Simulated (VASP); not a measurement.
Set up this calculation in VASP 6.6.1, as the native input.

```yaml
Task: single point
Functional: PBE
Potentials_or_basis: VASP PAW PBE potentials, release 64 (Zr_sv)
Cutoff: 500 eV
k_mesh: 16 × 16 × 16
Occupations: gaussian, width 0.1 eV
Spin: no spin polarisation
Dipole_correction: no
Further_INCAR_settings: ALGO = Normal; EDIFF = 1e-06; NBANDS = 12
```

The structure of Zr lies in POSCAR:

```
Zr
1.0
   -1.7424870000      1.7424870000      1.7424870000
    1.7424870000     -1.7424870000      1.7424870000
    1.7424870000      1.7424870000     -1.7424870000
Zr
1
Direct
    0.0000000000      0.0000000000      0.0000000000
```

This isn't the form of Zr at room conditions, which is hcp.

One way to write it, as run:

INCAR

```
SYSTEM = Zr
PREC     = Accurate       ! precision mode
ENCUT    = 500            ! plane-wave cutoff, eV
EDIFF    = 1E-6           ! SCF threshold, eV
ISMEAR   = 0              ! smearing method
SIGMA    = 0.1            ! smearing width, eV
LREAL    = .False.        ! projectors in reciprocal space
LASPH    = .True.         ! aspherical terms in the spheres
NELM     = 120            ! most SCF steps
ALGO     = Normal         ! electronic algorithm
ISIF     = 2              ! what is computed and relaxed
LWAVE    = .False.        ! write WAVECAR
LCHARG   = .False.        ! write CHGCAR
GGA      = PE             ! functional
NBANDS   = 12             ! bands
GGA_COMPAT= .False.
```

KPOINTS

```
regular mesh
0
Gamma
  16 16 16
  0 0 0
```

Potentials or basis: VASP PAW PBE potentials, release 64 (Zr_sv).

The run is started by

```console
$ cat potpaw_PBE.64/Zr_sv/POTCAR > POTCAR
$ mpirun -np 1 vasp_std > vasp.out
```

Results of the run:

The pressure is 7.6 GPa and the band gap on the k mesh is zero (bands 6 and 7 overlap by 1.96 eV).

Caveat: the cell stands under pressure.

It took 34 s on 1 thread of Intel Xeon 8259CL (shared host), peak memory 0.16 GiB.
